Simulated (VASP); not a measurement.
# BaF2: single point with PBE

The system is BaF2.

```
CELL_PARAMETERS angstrom
0.00000 2.99281 2.99281
2.99281 0.00000 2.99281
2.99281 2.99281 0.00000
ATOMIC_POSITIONS crystal
Ba 0.00000 0.00000 0.00000
F 0.25000 0.25000 0.25000
F 0.75000 0.75000 0.75000
```

This cell differs from its parent crystal: Ca replaced by Ba, lengths x 1.081, strained.

* Program: VASP 6.6.1
* Task: single point
* Functional: PBE
* Potentials or basis: VASP PAW PBE potentials, release 64 (Ba_sv, F)
* Cutoff: 600 eV
* k mesh: 8 × 8 × 8
* Occupations: gaussian, width 0.02 eV
* Spin: no spin polarisation
* Dipole correction: no
* Further INCAR settings: ALGO = Normal; EDIFF = 1e-06; NBANDS = 19

The pressure is 11.0 GPa and the band gap on the k mesh is 7.21 eV, indirect (least direct gap 7.37 eV).

Levels at points of the mesh, in eV from the valence-band top:
```csv
k point,band 10,band 11,band 12,band 13,band 14,band 15
"(0.00, 0.00, 0.00)",-0.16,-0.16,-0.16,7.21,9.53,9.53
"(0.50, 0.00, 0.00)",-0.37,-0.17,-0.17,9.57,9.57,9.73
"(0.50, 0.50, 0.00)",-0.27,-0.26,-0.26,7.40,9.52,11.28
```

Run time: 15 s on 1 thread of Intel(R) Xeon(R) 6975P-C (Granite Rapids), on a shared host, peak memory 0.21 GiB.

Caveat: the cell differs from its parent crystal (Ca replaced by Ba, lengths x 1.081, strained); spin-orbit coupling is left out, which moves the levels of the heavy elements. A k mesh can miss the band edges.
